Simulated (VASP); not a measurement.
## BaNa3: single point with LDA

BaNa3:

```
Ba Na
1.0
     5.50448    0.00000    0.00000
     0.00000    5.50448    0.00000
     0.00000    0.00000    5.50448
Ba Na
1 3
Direct
  0.00000 0.00000 0.00000
  0.00000 0.50000 0.50000
  0.50000 0.00000 0.50000
  0.50000 0.50000 0.00000
```

- Program: VASP 6.6.1
- Task: single point
- Functional: LDA
- Potentials or basis: VASP PAW LDA potentials, release 64 (Ba_sv, Na_pv)
- Cutoff: 500 eV
- k mesh: 4 × 4 × 4
- Occupations: fermi-dirac, width 0.1 eV
- Spin: no spin polarisation

The pressure is 0.0 GPa and the band gap on the k mesh is zero (an odd number of electrons rules out a gap without spin polarisation).

Levels at points of the mesh, in eV from the Fermi level:
```
           k point  band 13  band 14  band 15  band 16  band 17  band 18
(0.00, 0.00, 0.00)   -14.19    -3.11     0.06     0.06     1.97     1.97
(0.50, 0.00, 0.00)   -14.19    -1.89    -1.56     0.39     0.94     0.94
(0.50, 0.50, 0.00)   -14.19    -1.12    -0.65    -0.27    -0.27     1.26
(0.50, 0.50, 0.50)   -14.22    -0.39    -0.39    -0.39     0.66     0.99
```

It took 22 s on 1 thread of Intel(R) Xeon(R) Processor (Emerald Rapids) (shared host), peak memory 0.22 GiB.

Caveat: spin-orbit coupling is left out, which moves the levels of the heavy elements.
